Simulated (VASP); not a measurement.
# Se (P3_121) in VASP: notebook

Aim: see how the results for Se move with the level of theory and the settings. Levels: LDA, PBE. Tasks: single point.

Everything below comes from runs of VASP 6.6.1. Logs are shortened: lines on timing, memory, paths and dates and some standing lists are left out, and cuts for length are marked.

## Step 1: The cell of the first run

Symmetry: P3_121, No. 152, trigonal system. The conventional cell has a = 4.277 Å, b = 4.277 Å, c = 4.852 Å, α = 90.00°, β = 90.00°, γ = 120.00°. Within 3.1 Å of Se (site symmetry 2) lie 2 Se at 2.32 Å.

## Step 2: Single point, LDA

File INCAR:

```
SYSTEM = Se
ALGO = Normal
EDIFF = 1E-6
ENCUT = 520
GGA = CA
ISIF = 2
ISMEAR = -1
LASPH = .TRUE.
LCHARG = .TRUE.
LELF = .TRUE.
LREAL = .FALSE.
LVHAR = .TRUE.
LWAVE = .FALSE.
NBANDS = 16
NELM = 60
PREC = Accurate
SIGMA = 0.05
```

File KPOINTS:

```
k-points
0
G
  7 7 6
  0 0 0
```

File POSCAR:

```
Se
1.0
    4.2770688679      0.0000000000      0.0000000000
   -2.1385344339      3.7040502933      0.0000000000
    0.0000000000      0.0000000000      4.8524777481
Se
3
Direct
    0.7746000000      0.7746000000      0.0000000000
    0.0000000000      0.2254000000      0.6666666667
    0.2254000000      0.0000000000      0.3333333333
```

Potentials or basis: VASP PAW LDA potentials, release 64 (Se).

Command:

```
$ cat potpaw_LDA.64/Se/POTCAR > POTCAR
$ mpirun -np 1 vasp_std > vasp.out
```

OUTCAR:

```text
SYSTEM = Se
   EDIFF = 1E-6
   ENCUT = 520
   GGA = CA
   ISIF = 2
   ISMEAR = -1
   LASPH = .TRUE.
   LREAL = .FALSE.
   NELM = 60
   PREC = Accurate

 ion  position               nearest neighbor table
   1  0.775  0.775  0.000-   2 2.32   3 2.32
   2  0.000  0.225  0.667-   1 2.32   3 2.32
   3  0.225  0.000  0.333-   1 2.32   2 2.32

  LATTYP: Found a hexagonal cell.
 ALAT       =     4.2770688679
 C/A-ratio  =     1.1345334616

  Lattice vectors:

 A1 = (   4.2770688679,   0.0000000000,   0.0000000000)
 A2 = (  -2.1385344339,   3.7040502933,   0.0000000000)
 A3 = (   0.0000000000,   0.0000000000,   4.8524777481)

Analysis of symmetry for initial positions (statically):
=====================================================================
 Subroutine PRICEL returns:
 Original cell was already a primitive cell.

 Routine SETGRP: Setting up the symmetry group for a
 hexagonal supercell.

 Subroutine GETGRP returns: Found  6 space group operations
 (whereof  2 operations were pure point group operations)
 out of a pool of 24 trial point group operations.

The static configuration has the point symmetry C_2 .
 The point group associated with its full space group is D_3 .

Analysis of symmetry for dynamics (positions and initial velocities):
=====================================================================
 Subroutine PRICEL returns:
 Original cell was already a primitive cell.

 Routine SETGRP: Setting up the symmetry group for a
 hexagonal supercell.

 Subroutine GETGRP returns: Found  6 space group operations
 (whereof  2 operations were pure point group operations)
 out of a pool of 24 trial point group operations.

The dynamic configuration has the point symmetry C_2 .
 The point group associated with its full space group is D_3 .

 Subroutine INISYM returns: Found  6 space group operations
 (whereof  2 operations are pure point group operations),
 and found     1 'primitive' translations

----------------------------------------------------------------------------------------

                                     Primitive cell

  volume of cell :      76.8753

  direct lattice vectors                    reciprocal lattice vectors
     4.277068868  0.000000000  0.000000000     0.233804980  0.134987368  0.000000000
    -2.138534434  3.704050293  0.000000000     0.000000000  0.269974736  0.000000000
     0.000000000  0.000000000  4.852477748     0.000000000  0.000000000  0.206080286

  length of vectors
     4.277068868  4.277068868  4.852477748     0.269974736  0.269974736  0.206080286

  position of ions in fractional coordinates (direct lattice)
     0.774600000  0.774600000  0.000000000
     0.000000000  0.225400000  0.666666667
     0.225400000  0.000000000  0.333333333

  ion indices of the primitive-cell ions
   primitive index   ion index
                 1           1
                 2           2
                 3           3

----------------------------------------------------------------------------------------

 KPOINTS: k-points

Automatic generation of k-mesh.
 Grid dimensions read from file:
 generate k-points for:    7    7    6

 Generating k-lattice:

  Cartesian coordinates                     Fractional coordinates (reciprocal lattice)
     0.033400711  0.019283910  0.000000000     0.142857143  0.000000000  0.000000000
     0.000000000  0.038567819  0.000000000     0.000000000  0.142857143  0.000000000
     0.000000000  0.000000000  0.034346714     0.000000000  0.000000000  0.166666667

  Length of vectors
     0.038567819  0.038567819  0.034346714

  Shift w.r.t. Gamma in fractional coordinates (k-lattice)
     0.000000000  0.000000000  0.000000000

 Subroutine IBZKPT returns following result:
 ===========================================

 Found     40 irreducible k-points:

 Following reciprocal coordinates:
            Coordinates               Weight
  0.000000  0.000000  0.000000      1.000000
  0.142857  0.000000  0.000000      6.000000
  0.285714 -0.000000  0.000000      6.000000
  0.428571  0.000000  0.000000      6.000000
  0.142857  0.142857  0.000000      6.000000
  0.285714  0.142857  0.000000     12.000000
[... 16 lines left out ...]
  0.000000  0.142857  0.333333      6.000000
  0.285714 -0.000000  0.333333      6.000000
 [... further k-points ...]
   k-points           NKPTS =     40   k-points in BZ     NKDIM =     40   number of bands    NBANDS=     16
   number of dos      NEDOS =    301   number of ions     NIONS =      3
   total plane-waves  NPLWV =  36864
   dimension x,y,z NGX =    32 NGY =   32 NGZ =   36
   dimension x,y,z NGXF=    64 NGYF=   64 NGZF=   72
   ions per type =               3
   NGX,Y,Z   is equivalent  to a cutoff of  12.44, 12.44, 12.33 a.u.
   NGXF,Y,Z  is equivalent  to a cutoff of  24.88, 24.88, 24.67 a.u.
 SYSTEM =  Se
   PREC   = accura    normal or accurate (medium, high low for compatibility)
   ISTART =      0    job   : 0-new  1-cont  2-samecut
   ICHARG =      2    charge: 1-file 2-atom 10-const
   ISPIN  =      1    spin polarized calculation?
   LNONCOLLINEAR =      F non collinear calculations
   LSORBIT =      F    spin-orbit coupling
   LASPH  =      T    aspherical Exc in radial PAW
   ENCUT  =  520.0 eV  38.22 Ry    6.18 a.u.   7.95  7.95  9.02*2*pi/ulx,y,z
   NELM   =     60;   NELMIN=  2; NELMDL= -5     # of ELM steps
   EDIFF  = 0.1E-05   stopping-criterion for ELM
   LREAL  =      F    real-space projection
   EDIFFG = 0.1E-04   stopping-criterion for IOM
   NSW    =      0    number of steps for IOM
   IBRION =     -1    ionic relax: 0-MD 1-quasi-New 2-CG
   NFREE  =      0    steps in history (QN), initial steepest desc. (CG)
   ISIF   =      2    stress and relaxation
   ISYM   =      2    0-nonsym 1-usesym 2-fastsym
   POTIM  = 0.5000    time-step for ionic-motion
   TEBEG  =    0.0;   TEEND  =   0.0 temperature during run
   PSTRESS=    0.0 pullay stress
   NELECT =      18.0000    total number of electrons
   NUPDOWN=      -1.0000    fix difference up-down
   EMIN   =  10.00;   EMAX   =-10.00  energy-range for DOS
   EFERMI =   0.00;   METHOD = LEGACY
   ISMEAR =    -1;   SIGMA  =   0.05  broadening in eV -4-tet -1-fermi 0-gaus
   EFERMI_NEDOS =   21; number of points for ismear=-14 and -15
   IALGO  =     38    algorithm
   IMIX   =      4    mixing-type and parameters
     AMIX     =   0.40;   BMIX     =  1.00
     AMIX_MAG =   1.60;   BMIX_MAG =  1.00
  volume/ion in A,a.u.               =      25.63       172.93
  Fermi-wavevector in a.u.,A,eV,Ry     =   1.009029  1.906787 13.852616  1.018139
  Thomas-Fermi vector in A             =   2.141932
   LORBIT       =      0    0 simple, 1 ext, 2 COOP (PROOUT), +10 PAW based schemes
   GGA     = CA    functional components
   LHFCALC =     F    Hartree Fock is set to
   AEXX    =    0.0000 exact exchange contribution
   IVDW    =     0    specifies the selected vdW correction
   LEPSILON=     F    determine dielectric tensor
   LRPA    =     F    only Hartree local field effects (RPA)
 non-spin polarized calculation
  energy-cutoff  :      520.00
  volume of cell :       76.88
 maximum number of plane-waves:      2086
   NGX = 15   NGY = 15   NGZ = 19

 number of electron      17.9999999 magnetization

 Free energy of the ion-electron system (eV)
  ---------------------------------------------------
  ext. energy  EPLUGINS =         0.00000000
  ---------------------------------------------------
  free energy    TOTEN  =       -12.29944119 eV

  energy without entropy =      -12.29944007  energy(sigma->0) =      -12.29944063

 E-fermi :   3.8893     XC(G=0):  -9.4402

 val. band max:        3.3527650350   @ k =   0.4286   0.1429   0.5000
 cond. band min:       4.3842099631   @ k =   0.0000   0.0000   0.5000
 fundamental gap:      1.0314449281
 Fermi energy:         3.8892638105

 k-point     1 :       0.0000    0.0000    0.0000
  band No.  band energies     occupation
      1     -13.0813      2.00000
      2      -8.6027      2.00000
      3      -8.6027      2.00000
      4      -0.7749      2.00000
      5      -0.7005      2.00000
      6      -0.7005      2.00000
[... 8 lines left out ...]
     15       9.4884      0.00000
     16      11.5890      0.00000

 k-point     2 :       0.1429    0.0000    0.0000
  band No.  band energies     occupation
      1     -12.9938      2.00000
      2      -8.6818      2.00000
      3      -8.5902      2.00000
      4      -1.4590      2.00000
      5      -1.0017      2.00000
      6      -0.4956      2.00000
[... 8 lines left out ...]
     15      10.3332      0.00000
     16      11.5152      0.00000

 k-point     3 :       0.2857   -0.0000    0.0000
  band No.  band energies     occupation
      1     -12.7755      2.00000
      2      -8.9032      2.00000
      3      -8.5614      2.00000
      4      -2.0498      2.00000
      5      -1.4228      2.00000
      6      -0.5726      2.00000
[... 8 lines left out ...]
     15      11.3589      0.00000
     16      12.3468      0.00000

 k-point     4 :       0.4286    0.0000    0.0000
  band No.  band energies     occupation
      1     -12.5714      2.00000
      2      -9.1316      2.00000
      3      -8.5374      2.00000
      4      -2.2572      2.00000
      5      -1.6869      2.00000
      6      -0.4999      2.00000
[... 8 lines left out ...]
     15      12.4977      0.00000
     16      13.3119      0.00000
[... 324 lines left out ...]
 k-point    22 :       0.1429    0.0000    0.3333
  band No.  band energies     occupation
      1     -12.4391      2.00000
      2     -10.8631      2.00000
      3      -6.6549      2.00000
      4      -1.8087      2.00000
      5      -0.9087      2.00000
      6      -0.2580      2.00000
[... 8 lines left out ...]
     15      10.8497      0.00000
     16      11.2422      0.00000

 k-point    23 :       0.0000    0.1429    0.3333
  band No.  band energies     occupation
      1     -12.4380      2.00000
      2     -10.8668      2.00000
      3      -6.6391      2.00000
      4      -1.8455      2.00000
      5      -1.0187      2.00000
      6      -0.2902      2.00000
[... 8 lines left out ...]
     15      10.6652      0.00000
     16      11.4604      0.00000

 k-point    24 :       0.2857   -0.0000    0.3333
  band No.  band energies     occupation
      1     -12.2421      2.00000
      2     -10.7345      2.00000
      3      -7.1342      2.00000
      4      -2.2174      2.00000
      5      -1.4588      2.00000
      6      -0.5189      2.00000
[... 8 lines left out ...]
     15      10.7981      0.00000
     16      11.5046      0.00000

 [... further k-points ...]

------------------------ aborting loop because EDIFF is reached ----------------------------------------

  FORCE on cell =-STRESS in cart. coord.  units (eV):
  Direction    XX          YY          ZZ          XY          YZ          ZX
  --------------------------------------------------------------------------------------
  -------------------------------------------------------------------------------------
  Total        0.7789739      0.7789739      2.6132256      0.0000000      0.0000000     -0.0000000
  in kB       16.2347943     16.2347943     54.4629069      0.0000000      0.0000000     -0.0000000
  external PRESSURE =      28.9774985 kB  Pullay stress =       0.0000000 kB

 VOLUME and BASIS-vectors are now :
 -----------------------------------------------------------------------------
  energy-cutoff  :      520.00
  volume of cell :       76.88
      direct lattice vectors                 reciprocal lattice vectors
     4.277068868  0.000000000  0.000000000     0.233804980  0.134987368  0.000000000
    -2.138534434  3.704050293  0.000000000     0.000000000  0.269974736  0.000000000
     0.000000000  0.000000000  4.852477748     0.000000000  0.000000000  0.206080286

 POSITION                                       TOTAL-FORCE (eV/Angst)
 -----------------------------------------------------------------------------------
      1.65651      2.86916      0.00000        -0.477108     -0.826375      0.000000
     -0.48203      0.83489      3.23499        -0.477108      0.826375      0.000000
      0.96405      0.00000      1.61749         0.954215      0.000000     -0.000000
 -----------------------------------------------------------------------------------
    total drift:                                0.000000      0.000000     -0.000000

  FREE ENERGIE OF THE ION-ELECTRON SYSTEM (eV)
  ---------------------------------------------------
  free  energy   TOTEN  =       -12.2994411916 eV

  energy  without entropy=      -12.2994400705  energy(sigma->0) =      -12.29944063
```

It took 12 s on 1 thread of Intel Xeon 6975P-C (Granite Rapids), shared host; peak memory 0.17 GiB.

Results:

```
Free energy            : -12.2994 eV
Pressure               : 2.9 GPa
Largest force          : 0.954 eV/Å
Band gap on the k mesh : 1.03 eV (least direct gap 1.47 eV)
```

Forces on the atoms (eV/Å):
```
Se  -0.477 -0.826  0.000
Se  -0.477  0.826  0.000
Se   0.954  0.000  0.000
```

A k mesh can miss the band edges. LDA gaps usually lie below the measured ones, often by a third to a half.

## Step 3: Single point, LDA

This run uses another cell than the first one, of 26.17 Å³/atom.

File INCAR:

```
SYSTEM = Se
PREC = Accurate
ENCUT = 520
EDIFF = 1E-6
ISMEAR = -1
SIGMA = 0.05
LREAL = .False.
LASPH = .True.
NELM = 100
ALGO = Normal
ISIF = 2
LWAVE = .False.
LCHARG = .True.
LELF = .True.
LVHAR = .True.
NBANDS = 16
```

File KPOINTS:

```
regular mesh
0
Gamma
  7 7 6
  0 0 0
```

File POSCAR:

```
Se
1.0
    4.3071900636      0.0000000000      0.0000000000
   -2.1535950318      3.7301360140      0.0000000000
    0.0000000000      0.0000000000      4.8866512526
Se
3
Direct
    0.7746000000      0.7746000000      0.0000000000
    0.0000000000      0.2254000000      0.6666666667
    0.2254000000      0.0000000000      0.3333333333
```

Potentials or basis: VASP PAW LDA potentials, release 64 (Se).

Command:

```
$ cat potpaw_LDA.64/Se/POTCAR > POTCAR
$ mpirun -np 1 vasp_std > vasp.out
```

OUTCAR:

```text
SYSTEM = Se
   PREC = Accurate
   ENCUT = 520
   EDIFF = 1E-6
   ISMEAR = -1
   LREAL = .False.
   LASPH = .True.
   NELM = 100
   ISIF = 2

 ion  position               nearest neighbor table
   1  0.775  0.775  0.000-   2 2.34   3 2.34
   2  0.000  0.225  0.667-   1 2.34   3 2.34
   3  0.225  0.000  0.333-   1 2.34   2 2.34

  LATTYP: Found a hexagonal cell.
 ALAT       =     4.3071900636
 C/A-ratio  =     1.1345334616

  Lattice vectors:

 A1 = (   4.3071900636,   0.0000000000,   0.0000000000)
 A2 = (  -2.1535950318,   3.7301360140,   0.0000000000)
 A3 = (   0.0000000000,   0.0000000000,   4.8866512526)

Analysis of symmetry for initial positions (statically):
=====================================================================
 Subroutine PRICEL returns:
 Original cell was already a primitive cell.

 Routine SETGRP: Setting up the symmetry group for a
 hexagonal supercell.

 Subroutine GETGRP returns: Found  6 space group operations
 (whereof  2 operations were pure point group operations)
 out of a pool of 24 trial point group operations.

The static configuration has the point symmetry C_2 .
[... 165 lines left out ...]

 val. band max:        3.1112798552   @ k =   0.4286   0.1429   0.5000
 cond. band min:       4.1653977953   @ k =   0.0000   0.0000   0.5000
 fundamental gap:      1.0541179402
 Fermi energy:         3.6562891239

 k-point     1 :       0.0000    0.0000    0.0000
  band No.  band energies     occupation
      1     -13.1273      2.00000
      2      -8.7725      2.00000
      3      -8.7725      2.00000
      4      -0.8985      2.00000
      5      -0.8721      2.00000
      6      -0.8721      2.00000
[... 433 lines left out ...]
      3      -7.3520      2.00000
      4      -2.3248      2.00000
      5      -1.5796      2.00000
      6      -0.6661      2.00000
[... 8 lines left out ...]
     15      10.5654      0.00000
     16      11.2320      0.00000

 [... further k-points ...]

------------------------ aborting loop because EDIFF is reached ----------------------------------------

  FORCE on cell =-STRESS in cart. coord.  units (eV):
  Direction    XX          YY          ZZ          XY          YZ          ZX
  --------------------------------------------------------------------------------------
  -------------------------------------------------------------------------------------
  Total        0.2173189      0.2173189      1.6656160      0.0000000     -0.0000000      0.0000000
  in kB        4.4348404      4.4348404     33.9903319      0.0000000     -0.0000000      0.0000000
  external PRESSURE =      14.2866709 kB  Pullay stress =       0.0000000 kB

 VOLUME and BASIS-vectors are now :
 -----------------------------------------------------------------------------
  energy-cutoff  :      520.00
  volume of cell :       78.51
      direct lattice vectors                 reciprocal lattice vectors
     4.307190064  0.000000000  0.000000000     0.232169926  0.134043369  0.000000000
    -2.153595032  3.730136014  0.000000000     0.000000000  0.268086739  0.000000000
     0.000000000  0.000000000  4.886651253     0.000000000  0.000000000  0.204639118

 POSITION                                       TOTAL-FORCE (eV/Angst)
 -----------------------------------------------------------------------------------
      1.66817      2.88936      0.00000        -0.353580     -0.612418     -0.000000
     -0.48542      0.84077      3.25777        -0.353580      0.612418      0.000000
      0.97084      0.00000      1.62888         0.707159     -0.000000      0.000000
 -----------------------------------------------------------------------------------
    total drift:                                0.000000      0.000000     -0.000000

  FREE ENERGIE OF THE ION-ELECTRON SYSTEM (eV)
  ---------------------------------------------------
  free  energy   TOTEN  =       -12.3214147511 eV

  energy  without entropy=      -12.3214137697  energy(sigma->0) =      -12.32141426
```

OSZICAR:

```text
N       E                     dE             d eps       ncg     rms          rms(c)
DAV:   1     0.786242734196E+02    0.78624E+02   -0.71405E+03  1280   0.931E+02
DAV:   2    -0.731593138357E+01   -0.85940E+02   -0.81776E+02  1672   0.153E+02
DAV:   3    -0.124109680575E+02   -0.50950E+01   -0.50786E+01  1600   0.427E+01
DAV:   4    -0.124473060901E+02   -0.36338E-01   -0.36330E-01  1624   0.423E+00
DAV:   5    -0.124475576482E+02   -0.25156E-03   -0.25155E-03  1664   0.345E-01    0.784E+00
DAV:   6    -0.123573816848E+02    0.90176E-01   -0.39977E-02  1544   0.117E+00    0.480E+00
DAV:   7    -0.123223535526E+02    0.35028E-01   -0.76901E-02  1512   0.157E+00    0.203E-01
DAV:   8    -0.123213915281E+02    0.96202E-03   -0.82447E-03  1464   0.553E-01    0.100E-01
DAV:   9    -0.123214132604E+02   -0.21732E-04   -0.27740E-04  1760   0.101E-01    0.302E-02
DAV:  10    -0.123214143422E+02   -0.10819E-05   -0.15812E-05  1600   0.247E-02    0.610E-03
DAV:  11    -0.123214147511E+02   -0.40890E-06   -0.25071E-06  1488   0.907E-03
   1 F= -.12321415E+02 E0= -.12321414E+02  d E =-.981390E-06
```

stdout:

```text
POSCAR found type information on POSCAR Se
 POSCAR found :  1 types and       3 ions
 scaLAPACK will be used
 LDA part: xc-table for (Slater(with rela. corr.)+CA(PZ))
 , standard interpolation
 POSCAR, INCAR and KPOINTS ok, starting setup
 FFT: planning ... GRIDC
 FFT: planning ... GRID_SOFT
 FFT: planning ... GRID
 WAVECAR not read
 entering main loop
```

Run time: 13 s. Hardware: 1 thread of Intel Xeon 6975P-C (Granite Rapids), shared host; peak memory 0.17 GiB.

Results:

* Free energy: -12.3214 eV
* Pressure: 1.4 GPa
* Largest force: 0.707 eV/Å
* Band gap on the k mesh: 1.05 eV (least direct gap 1.45 eV)

Forces on the atoms (eV/Å):
```
Se  -0.354 -0.612  0.000
Se  -0.354  0.612  0.000
Se   0.707  0.000  0.000
```

Stress tensor (GPa, compression positive):
```
0.44 0.00 0.00
0.00 0.44 0.00
0.00 0.00 3.40
```

A k mesh can miss the band edges.

(Continued in part 2 of 2.)
